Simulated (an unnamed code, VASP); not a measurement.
# SiS2 in VASP and in the unnamed code

```xyz
3
Lattice="0.0000 2.9470 2.9470 2.9470 0.0000 2.9470 2.9470 2.9470 0.0000" Properties=species:S:1:pos:R:3 pbc="T T T"
Si    0.0000    0.0000    0.0000
S     1.4735    1.4735    1.4735
S     4.4204    4.4204    4.4204
```

Alike in both runs: task single point; functional PBE-based screened hybrid; k mesh 4 × 4 × 4; occupations fermi-dirac, width 0.02 eV; no spin polarisation.

|  | VASP | unnamed code |
| --- | --- | --- |
| version | VASP 6.6.1 | unnamed code |
| potentials or method | VASP PAW PBE potentials, release 64 (Si, S) | plane waves |
| plane-wave cutoff (eV) | 400 | 420 |
| valence electrons in the cell | 16 | 16 |

The unnamed code gave:

```
pressure (GPa) : -1.1
```

Q: Which values does VASP return?

A: Pressure (GPa): -1.5.

VASP's potentials were made for PBE, not for PBE-based screened hybrid. The unnamed code's warnings: filled band counts differ across k points, stress exchange threshold loose, stress scf threshold loose.

The k mesh is coarse, so the values compare programs but aren't converged.

Cost of the runs:

|  | VASP | unnamed code |
| --- | --- | --- |
| wall time | not given | 6.3 s |
| run on | 1 core | 4 threads |
| processor | Intel Xeon 8259CL | Arm Neoverse N1 |
| launch command | `mpirun -np 1 vasp_std > vasp.out` | `dft run input.yaml --threads 4 --pin off --max-ram 3686MiB --backend cpu --events-out ev --progress --plain --runs-dir out` |

Each run was timed once on a host shared with other jobs, which can slow it. A time includes anything else that the run computed. The unnamed code was a development build. These times show the scale of the cost.
